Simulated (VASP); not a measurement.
Here is a VASP 6.6.1 calculation.

The input INCAR:

```
PREC = Accurate ; ENCUT = 500
EDIFF = 1E-6 ; ISMEAR = -1
SIGMA = 0.05 ; LREAL = F
LASPH = T ; NELM = 120
ALGO = Normal ; ISIF = 2
LWAVE = F ; LCHARG = F
GGA = PE ; NBANDS = 19
GGA_COMPAT = F
```

Contents of KPOINTS:

```
Automatic mesh
0
Gamma
  17 17 9
```

POSCAR

```
Ti
1.0
    2.9399472394      0.0000000000      0.0000000000
   -1.4699736197      2.5460689951      0.0000000000
    0.0000000000      0.0000000000      4.6478695182
Ti
2
Direct
    0.3333333333      0.6666666667      0.2500000000
    0.6666666667      0.3333333333      0.7500000000
```

Potentials or basis: VASP PAW PBE potentials, release 64 (Ti_sv).

Launch:

```console
$ cat potpaw_PBE.64/Ti_sv/POTCAR > POTCAR
$ mpirun -np 1 vasp_std > vasp.out
```

(1) What does it give for the pressure?

(2) What does it give for the band gap on the k mesh?

## Answers

(1) -0.3 GPa.

(2) zero (bands 12 and 13 overlap by 1.07 eV).

Cost: the PBE single point behind this (2 atoms in its input) needed 96 s (wall time) on one MPI rank of Intel Xeon 8481C. The host was shared, so the time is rough.
